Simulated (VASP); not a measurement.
# Mo: single point with LDA

Mo:

```xyz
1
Lattice="-1.5387 1.5387 1.5387 1.5387 -1.5387 1.5387 1.5387 1.5387 -1.5387" Properties=species:S:1:pos:R:3 pbc="T T T"
Mo    0.0000    0.0000    0.0000
```

```
Program                : VASP 6.6.1
Task                   : single point
Functional             : LDA
Potentials or basis    : VASP PAW LDA potentials, release 64 (Mo_sv)
Cutoff                 : 500 eV
k mesh                 : 18 × 18 × 18
Occupations            : gaussian, width 0.05 eV
Spin                   : no spin polarisation
Dipole correction      : no
Further INCAR settings : ALGO = Normal; EDIFF = 1e-06; NBANDS = 13
```

```json
{"Pressure": "11.8 GPa", "Band gap on the k mesh": "zero (bands 7 and 8 overlap by 5.94 eV)"}
```

Levels at points of the mesh, in eV from the Fermi level:
```tsv
k point	band 5	band 6	band 7	band 8	band 9	band 10
(0.00, 0.00, 0.00)	-7.47	-1.56	-1.56	-1.56	1.72	1.72
(0.50, 0.00, 0.00)	-5.81	-3.80	1.80	1.94	2.48	5.26
(0.50, 0.50, 0.50)	-6.06	-6.06	4.39	4.39	4.39	9.59
```

Run time: 44 s on 1 thread of Intel Xeon 8259CL, on a shared host, peak memory 0.14 GiB.

Caveat: the cell stands under pressure.
